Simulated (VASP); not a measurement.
# CmTe (P-6m2) in VASP: further runs

The runs below take CmTe through single point, with PBE+U.

All numbers are computed with VASP 6.6.1; they aren't measurements. Logs are shortened: lines on timing, memory, paths and dates and some standing lists are left out, and cuts for length are marked.

### 1 The cell of the first run

The structure is hexagonal, space group P-6m2 (No. 187). Conventional cell: a = 4.166 Å, b = 4.166 Å, c = 4.162 Å, α = 90.00°, β = 90.00°, γ = 120.00°. Within 4.2 Å of Cm (site symmetry -6m2) lie 6 Te at 3.18 Å and 8 Cm at 4.16 to 4.17 Å. Within 4.2 Å of Te (site symmetry -6m2) lie 6 Cm at 3.18 Å and 8 Te at 4.16 to 4.17 Å.

### 2 Single point, PBE+U, collinear spin

INCAR

```
SYSTEM = CmTe
ALGO = Normal
EDIFF = 1E-6
ENCUT = 520
GGA = PE
ISIF = 2
ISMEAR = 0
ISPIN = 2
LASPH = .TRUE.
LCHARG = .FALSE.
LDAU = .TRUE.
LDAUJ = 0 0
LDAUL = 3 -1
LDAUPRINT = 1
LDAUTYPE = 2
LDAUU = 1 0
LMAXMIX = 6
LORBIT = 11
LREAL = .FALSE.
LWAVE = .FALSE.
MAGMOM = 7 0
NBANDS = 23
NELM = 150
PREC = Accurate
SIGMA = 0.05
```

KPOINTS

```
k-points
0
G
  5 5 5
  0 0 0
```

POSCAR

```
CmTe
1.0
    4.1657711370      0.0000000027      0.0000000000
   -2.0828855708      3.6076636296      0.0000000000
    0.0000000000      0.0000000000      4.1620909910
Cm Te
1 1
Direct
    0.0000000000      0.0000000000      0.0000000000
    0.6666666667      0.3333333333      0.5000000000
```

Potentials or basis: VASP PAW PBE potentials, release 64 (Cm, Te).

Started as:

```
> cat potpaw_PBE.64/Cm/POTCAR potpaw_PBE.64/Te/POTCAR > POTCAR
> mpirun -np 1 vasp_std > vasp.out
```

OUTCAR:

```text
SYSTEM = CmTe
   EDIFF = 1E-6
   ENCUT = 520
   GGA = PE
   ISIF = 2
   ISMEAR = 0
   ISPIN = 2
   LASPH = .TRUE.
   LORBIT = 11
   LREAL = .FALSE.
   NELM = 150
   PREC = Accurate

 ion  position               nearest neighbor table
   1  0.000  0.000  0.000-   2 3.18   2 3.18   2 3.18   2 3.18   2 3.18   2 3.18
   2  0.667  0.333  0.500-   1 3.18   1 3.18   1 3.18   1 3.18   1 3.18   1 3.18

  LATTYP: Found a hexagonal cell.
 ALAT       =     4.1657711370
 C/A-ratio  =     0.9991165751

  Lattice vectors:

 A1 = (   4.1657711370,   0.0000000027,   0.0000000000)
 A2 = (  -2.0828855708,   3.6076636296,   0.0000000000)
 A3 = (   0.0000000000,   0.0000000000,   4.1620909910)

Analysis of symmetry for initial positions (statically):
=====================================================================
 Subroutine PRICEL returns:
 Original cell was already a primitive cell.

 Routine SETGRP: Setting up the symmetry group for a
 hexagonal supercell.

 Subroutine GETGRP returns: Found 12 space group operations
 (whereof 12 operations were pure point group operations)
 out of a pool of 24 trial point group operations.

The static configuration has the point symmetry D_3h.

Analysis of symmetry for dynamics (positions and initial velocities):
=====================================================================
 Subroutine PRICEL returns:
 Original cell was already a primitive cell.

 Routine SETGRP: Setting up the symmetry group for a
 hexagonal supercell.

 Subroutine GETGRP returns: Found 12 space group operations
 (whereof 12 operations were pure point group operations)
 out of a pool of 24 trial point group operations.

The dynamic configuration has the point symmetry D_3h.

Analysis of structural, dynamic, and magnetic symmetry:
=====================================================================
 Subroutine PRICEL returns:
 Original cell was already a primitive cell.

 Routine SETGRP: Setting up the symmetry group for a
 hexagonal supercell.

 Subroutine GETGRP returns: Found 12 space group operations
 (whereof 12 operations were pure point group operations)
 out of a pool of 24 trial point group operations.

[... 169 lines left out ...]
  o =  0.9833  v = -0.0000  0.0000 -0.3504 -0.0000 -0.9366 -0.0000  0.0000  0.0000  0.0000  0.0000  0.0000  0.0000  0.0000  0.0000      0.0000  0.0000  0.0000  0.0000  0.0000  0.0000  0.0000  0.0000  0.0000  0.0000  0.0000  0.0000  0.0000  0.0000
  o =  0.9842  v = -0.0000  0.3709 -0.0000  0.0000  0.0000 -0.9287  0.0000  0.0000  0.0000  0.0000  0.0000  0.0000  0.0000  0.0000      0.0000  0.0000  0.0000  0.0000  0.0000  0.0000  0.0000  0.0000  0.0000  0.0000  0.0000  0.0000  0.0000  0.0000
  o =  0.9842  v =  0.0000  0.9287  0.0000 -0.0000 -0.0000  0.3709  0.0000  0.0000  0.0000  0.0000  0.0000  0.0000  0.0000  0.0000      0.0000  0.0000  0.0000  0.0000  0.0000  0.0000  0.0000  0.0000  0.0000  0.0000  0.0000  0.0000  0.0000  0.0000
  o =  0.9843  v = -1.0000  0.0000  0.0000 -0.0000  0.0000  0.0000  0.0000  0.0000  0.0000  0.0000  0.0000  0.0000  0.0000  0.0000      0.0000  0.0000  0.0000  0.0000  0.0000  0.0000  0.0000  0.0000  0.0000  0.0000  0.0000  0.0000  0.0000  0.0000

 number of electron      23.9999999 magnetization       7.8504269

 Free energy of the ion-electron system (eV)
  ---------------------------------------------------
  ext. energy  EPLUGINS =         0.00000000
  ---------------------------------------------------
  free energy    TOTEN  =       -23.10536888 eV

  energy without entropy =      -23.10421686  energy(sigma->0) =      -23.10479287

 E-fermi :   8.5777     XC(G=0): -10.0675

 val. band max:        8.5195409743   @ k =   0.2000  -0.0000   0.0000
 cond. band min:       8.5819993917   @ k =   0.4000  -0.0000   0.0000
 fundamental gap:      0.0624584174
 Fermi energy:         8.5776870957

 spin component 1

 k-point     1 :       0.0000    0.0000    0.0000
  band No.  band energies     occupation
      1     -44.2540      1.00000
      2     -14.0151      1.00000
      3     -13.9752      1.00000
      4     -13.9752      1.00000
      5      -3.9567      1.00000
      6       4.3245      1.00000
[... 379 lines left out ...]
     22      14.8206      0.00000
     23      15.4039      0.00000
 Fermi energy:         8.5776870957

 spin component 2

 k-point     1 :       0.0000    0.0000    0.0000
  band No.  band energies     occupation
      1     -40.3971      1.00000
      2     -11.1696      1.00000
      3     -11.0449      1.00000
      4     -11.0449      1.00000
      5      -3.8541      1.00000
      6       6.4993      1.00000
[... 379 lines left out ...]
     22      15.8486      0.00000
     23      16.5402      0.00000

------------------------ aborting loop because EDIFF is reached ----------------------------------------

  FORCE on cell =-STRESS in cart. coord.  units (eV):
  Direction    XX          YY          ZZ          XY          YZ          ZX
  --------------------------------------------------------------------------------------
  -------------------------------------------------------------------------------------
  Total       -0.0939289     -0.0939289     -0.0130657     -0.0000000      0.0000000      0.0000000
  in kB       -2.4058945     -2.4058945     -0.3346637     -0.0000000      0.0000000      0.0000000
  external PRESSURE =      -1.7154842 kB  Pullay stress =       0.0000000 kB

 VOLUME and BASIS-vectors are now :
 -----------------------------------------------------------------------------
  energy-cutoff  :      520.00
  volume of cell :       62.55
      direct lattice vectors                 reciprocal lattice vectors
     4.165771137  0.000000003  0.000000000     0.240051594  0.138593852  0.000000000
    -2.082885571  3.607663630  0.000000000    -0.000000000  0.277187704  0.000000000
     0.000000000  0.000000000  4.162090991     0.000000000  0.000000000  0.240263849

 POSITION                                       TOTAL-FORCE (eV/Angst)
 -----------------------------------------------------------------------------------
      0.00000      0.00000      0.00000         0.000000      0.000000      0.000000
      2.08289      1.20255      2.08105        -0.000000     -0.000000      0.000000
 -----------------------------------------------------------------------------------
    total drift:                               -0.000000      0.000000     -0.000000

  FREE ENERGIE OF THE ION-ELECTRON SYSTEM (eV)
  ---------------------------------------------------
  free  energy   TOTEN  =       -23.1053688807 eV

  energy  without entropy=      -23.1042168609  energy(sigma->0) =      -23.10479287

 total charge

# of ion       s       p       d       f       tot
--------------------------------------------------
    1        2.149   6.228   0.771   6.955  16.103
    2        1.339   2.101   0.035   0.000   3.474
--------------------------------------------------
tot          3.488   8.328   0.806   6.955  19.577

 magnetization (x)

# of ion       s       p       d       f       tot
--------------------------------------------------
    1        0.043  -0.082   0.375   6.787   7.124
    2       -0.008  -0.073   0.020   0.000  -0.062
--------------------------------------------------
tot          0.035  -0.155   0.395   6.787   7.062
```

stdout:

```text
POSCAR found type information on POSCAR CmTe
 POSCAR found :  2 types and       2 ions
 scaLAPACK will be used
 LDA part: xc-table for (Slater+PW92), standard interpolation
 POSCAR, INCAR and KPOINTS ok, starting setup
 FFT: planning ... GRIDC
 FFT: planning ... GRID_SOFT
 FFT: planning ... GRID
 WAVECAR not read
 entering main loop
```

Run time: 52 s. Hardware: 1 thread of Intel Xeon Platinum 8559C (Emerald Rapids), shared host; peak memory 0.23 GiB.

What came out:

| Item | Value |
| --- | --- |
| Free energy | -23.1054 eV |
| Pressure | -0.2 GPa |
| Net moment | 7.85 μB per cell |
| Site moments | Cm +7.12; Te -0.06 μB |
| Valence electrons inside the program's atomic spheres | Cm 16.10; Te 3.47 |

Eigenvalues of the final occupation matrices:
```
    site  spin  trace                         eigenvalues
site 1 f     1   6.88  0.98 0.98 0.98 0.98 0.98 0.98 0.98
site 1 f     2   0.08  0.00 0.01 0.01 0.01 0.01 0.02 0.02
```

Caveat: the magnetic or orbital state may not be the lowest; spin-orbit coupling is left out, which moves the levels of the heavy elements; the U is typed as a test and isn't derived for this compound.

### 3 Single point, PBE+U, collinear spin

This run uses another cell than the first one, of 36.94 Å³/atom.

INCAR

```
  PREC = Accurate
  ENCUT = 520
  EDIFF = 1E-6
  ISMEAR = 0
  SIGMA = 0.05
  LREAL = F
  LASPH = T
  NELM = 150
  ALGO = Normal
  ISIF = 2
  LWAVE = F
  LCHARG = F
  ISPIN = 2
  MAGMOM = 7 0
  LORBIT = 11
  LMAXMIX = 6
  LDAU = T
  LDAUTYPE = 2
  LDAUL = 3 -1
  LDAUU = 1 0
  LDAUJ = 0 0
  LDAUPRINT = 1
  GGA = PE
  NBANDS = 23
```

KPOINTS

```
Automatic mesh
0
Gamma
  6 6 4
```

POSCAR

```
CmTe
1.0
    4.4381800662      0.0000000000      0.0000000000
   -2.2190900383      3.8435766809      0.0000000000
    0.0000000000      0.0000000000      4.3314438626
Cm Te
1 1
Direct
    0.0000000000      0.0000000000      0.0000000000
    0.6666666667      0.3333333333      0.5000000000
```

Potentials or basis: VASP PAW PBE potentials, release 64 (Cm, Te).

Started as:

```
> cat potpaw_PBE.64/Cm/POTCAR potpaw_PBE.64/Te/POTCAR > POTCAR
> mpirun -np 1 vasp_std > vasp.out
```

It took 3.4 min on 1 thread of Intel Xeon Platinum 8559C (Emerald Rapids), shared host; peak memory 0.28 GiB.

It converged, with:

```
Free energy                                           : -22.8368 eV
Pressure                                              : -6.4 GPa
Net moment                                            : 7.94 μB per cell
Site moments                                          : Cm +7.15; Te -0.07 μB
Valence electrons inside the program's atomic spheres : Cm 15.95; Te 3.40
```

Stress tensor (GPa, compression positive):
```
-6.38  0.00  0.00
 0.00 -6.38  0.00
 0.00  0.00 -6.48
```

Levels at points of the mesh, in eV from the Fermi level:
Spin up:
```tsv
k point	band 14	band 15	band 16	band 17	band 18	band 19
(0.00, 0.00, 0.00)	-2.41	-1.88	-1.73	-0.26	1.95	1.95
(0.50, 0.00, 0.00)	-2.62	-2.08	-1.12	1.51	1.98	2.34
(0.00, 0.00, 0.50)	-1.92	-1.92	0.31	0.31	1.90	1.90
(0.50, 0.00, 0.50)	-3.81	-3.00	-0.81	1.90	1.94	2.58
```
Spin down:
```
           k point  band 4  band 5  band 6  band 7  band 8  band 9  band 10  band 11  band 12  band 13
(0.00, 0.00, 0.00)  -20.11  -11.99   -2.19   -2.19   -2.10   -0.23     0.10     0.36     0.36     0.42
(0.50, 0.00, 0.00)  -20.14  -11.32   -4.73   -2.59   -2.29    0.09     0.37     0.44     0.45     0.49
(0.00, 0.00, 0.50)  -20.09  -11.29   -5.20   -2.11   -2.11    0.32     0.33     0.51     0.51     0.59
(0.50, 0.00, 0.50)  -20.12  -11.26   -3.93   -3.66   -2.82    0.31     0.40     0.41     0.45     0.47
```

Eigenvalues of the final occupation matrices:
```
    site  spin  trace                         eigenvalues
site 1 f     1   6.90  0.99 0.99 0.99 0.99 0.99 0.99 0.99
site 1 f     2   0.07  0.00 0.01 0.01 0.01 0.01 0.01 0.01
```

Caveat: the k points lie up to 0.36 Å⁻¹ apart; the magnetic or orbital state may not be the lowest; spin-orbit coupling is left out, which moves the levels of the heavy elements; the U is typed as a test and isn't derived for this compound.

### 4 Single point, PBE+U, collinear spin

INCAR

```
PREC     = Accurate       # precision mode
ENCUT    = 520            # plane-wave cutoff, eV
EDIFF    = 1E-7           # SCF threshold, eV
ISMEAR   = 0              # smearing method
SIGMA    = 0.05           # smearing width, eV
LREAL    = False          # projectors in reciprocal space
LASPH    = True           # aspherical terms in the spheres
NELM     = 150            # most SCF steps
ALGO     = Normal         # electronic algorithm
ISIF     = 2              # what is computed and relaxed
LWAVE    = False          # write WAVECAR
LCHARG   = True           # write CHGCAR
ISPIN    = 2              # spin polarisation
MAGMOM   = 7.86 0         # initial moments
LORBIT   = 11             # projections on sites
LMAXMIX  = 6              # l up to which the mixer works
LDAU     = True           # DFT+U
LDAUTYPE = 2            
LDAUL    = 3 -1           # shell
LDAUU    = 1 0            # U, eV
LDAUJ    = 0 0          
LDAUPRINT= 1            
GGA      = PE             # functional
LELF     = True           # ELF
LVHAR    = True         
NBANDS   = 23             # bands
```

KPOINTS

```
Automatic mesh
0
Gamma
  6 6 6
```

POSCAR

```
CmTe
1.0
    4.1657711370      0.0000000027      0.0000000000
   -2.0828855708      3.6076636296      0.0000000000
    0.0000000000      0.0000000000      4.1620909910
Cm Te
1 1
Direct
    0.0000000000      0.0000000000      0.0000000000
    0.6666666667      0.3333333333      0.5000000000
```

Started as:

```
> cat potpaw_PBE.64/Cm/POTCAR potpaw_PBE.64/Te/POTCAR > POTCAR
> mpirun -np 1 vasp_std > vasp.out
```

Run time: 70 s. Hardware: 1 thread of Intel Xeon Platinum 8559C (Emerald Rapids), shared host; peak memory 0.26 GiB.

The run converged. Its results:

* Free energy: -23.1125 eV
* Pressure: -0.2 GPa
* Net moment: 7.91 μB per cell
* Site moments: Cm +7.15; Te -0.06 μB
* Valence electrons inside the program's atomic spheres: Cm 16.10; Te 3.48

Levels at points of the mesh, in eV from the Fermi level:
Spin up:
| k point | band 12 | band 13 | band 14 | band 15 | band 16 | band 17 | band 18 | band 19 | band 20 | band 21 |
| --- | --- | --- | --- | --- | --- | --- | --- | --- | --- | --- |
| (0.00, 0.00, 0.00) | -3.95 | -2.30 | -2.30 | -1.89 | -1.62 | 0.73 | 2.44 | 2.44 | 2.96 | 2.96 |
| (0.50, 0.00, 0.00) | -4.00 | -3.97 | -2.71 | -1.70 | -1.32 | 1.86 | 2.87 | 3.24 | 3.42 | 3.67 |
| (0.00, 0.00, 0.50) | -3.98 | -3.95 | -1.65 | -1.65 | 0.45 | 0.45 | 2.35 | 2.41 | 2.41 | 4.14 |
| (0.50, 0.00, 0.50) | -3.98 | -3.94 | -3.74 | -3.08 | -0.64 | 2.66 | 2.73 | 3.43 | 3.92 | 5.60 |
Spin down:
| k point | band 5 | band 6 | band 7 | band 8 | band 9 | band 10 | band 11 | band 12 |
| --- | --- | --- | --- | --- | --- | --- | --- | --- |
| (0.00, 0.00, 0.00) | -12.39 | -2.04 | -2.04 | -2.00 | -0.43 | 0.51 | 0.80 | 0.80 |
| (0.50, 0.00, 0.00) | -11.31 | -5.11 | -2.76 | -2.11 | -0.02 | 0.79 | 0.81 | 0.93 |
| (0.00, 0.00, 0.50) | -11.27 | -5.65 | -1.97 | -1.97 | 0.72 | 0.72 | 1.02 | 1.02 |
| (0.50, 0.00, 0.50) | -11.35 | -4.07 | -3.87 | -2.89 | 0.69 | 0.83 | 0.83 | 0.96 |

Eigenvalues of the final occupation matrices:
| site | spin | trace | eigenvalues |
| --- | --- | --- | --- |
| site 1 f | 1 | 6.89 | 0.98 0.98 0.98 0.98 0.98 0.98 0.98 |
| site 1 f | 2 | 0.08 | 0.00 0.01 0.01 0.01 0.01 0.02 0.02 |

Caveat: the magnetic or orbital state may not be the lowest; spin-orbit coupling is left out, which moves the levels of the heavy elements; the U is typed as a test and isn't derived for this compound.

### 5 Overview

```csv
cell,k mesh,gap on the mesh (eV),pressure (GPa),moment (μB)
"a = 4.166, b = 4.166, c = 4.162 Å, angles 90.0, 90.0, 120.0°, 2 atoms",5 × 5 × 5,none,-0.2,7.85
"a = 4.438, b = 4.438, c = 4.331 Å, angles 90.0, 90.0, 120.0°, 2 atoms",6 × 6 × 4,none,-6.4,7.94
"a = 4.166, b = 4.166, c = 4.162 Å, angles 90.0, 90.0, 120.0°, 2 atoms",6 × 6 × 6,none,-0.2,7.91
```

Alike in all rows: task single point; level PBE+U; potentials or basis VASP PAW PBE potentials, release 64 (Cm, Te); spin collinear; Cm f U = 1.0 eV; cutoff (eV) 520; smearing gaussian 0.05 eV.

Caveats: some runs use coarse meshes; the magnetic or orbital state may not be the lowest; spin-orbit coupling is left out, which moves the levels of the heavy elements; the U is typed as a test and isn't derived for this compound.

Total energies depend on the potentials used, so only differences within one code and one set of settings carry meaning.

The gap in the log of VASP goes by the Fermi energy; the results here count the filled bands.